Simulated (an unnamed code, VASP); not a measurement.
Hf3S5: VASP beside the unnamed code

```
Hf S
1.0
     2.53564   -5.77869    0.00000
     2.53564    5.77869    0.00000
     0.00000    0.00000   12.21276
Hf S
6 10
Direct
  0.16221 0.83779 0.44791
  0.16221 0.83779 0.05209
  0.78749 0.21251 0.25000
  0.83779 0.16221 0.55209
  0.83779 0.16221 0.94791
  0.21251 0.78749 0.75000
  0.95185 0.04815 0.37828
  0.95185 0.04815 0.12172
  0.65686 0.34314 0.42800
  0.65686 0.34314 0.07200
  0.04815 0.95185 0.62172
  0.04815 0.95185 0.87828
  0.34314 0.65686 0.92800
  0.34314 0.65686 0.57200
  0.74658 0.25342 0.75000
  0.25342 0.74658 0.25000
```

Alike in both runs: functional PBE; k mesh 8 × 8 × 4; occupations gaussian, width 0.1 eV; no spin polarisation.

The unnamed code relaxed the structure, and its values are those at the end. VASP's run is a single point on that final structure, the one shown.

|  | VASP | unnamed code |
| --- | --- | --- |
| version | VASP 6.6.1 | unnamed code |
| potentials or method | VASP PAW PBE potentials, release 64 (Hf_pv, S) | scalar-relativistic, plane waves, PAW |
| plane-wave cutoff (eV) | 520 | 420 |
| valence electrons in the cell | 120 | 216 |

```csv
,VASP,unnamed code,unnamed code less VASP
gap on the k mesh at the Fermi level (eV),none,none,-
pressure (GPa),-0.6,0.0,+0.57
rms of the force components (eV/Å),0.016,0.001,-0.0153
```

A gap of «none» marks a metal or a gap that the smearing closes. With one functional, cell and mesh, what is left measures potentials, basis and numerics. VASP's potentials hold 120 valence electrons a cell and the unnamed code's 216, so a difference there can come from the potentials and not from the codes.

Spin-orbit coupling is off throughout.

Cost of the runs:

|  | VASP | unnamed code |
| --- | --- | --- |
| wall time | not given | 23 min |
| run on | 1 core | 1 thread |
| processor | virtual AMD Turin | Arm Neoverse V2 |
| launch command | `mpirun -np 1 vasp_std > vasp.out` | `dft run input.yaml --threads 1 --pin off --max-ram 2560MiB --backend cpu --events-out ev --progress --plain --runs-dir out` |

Each time is that of a single run on a host shared with other jobs, which can slow it. The unnamed code's time covers its whole relaxation, of 6 steps. The unnamed code was a development build. These times show the scale of the cost.
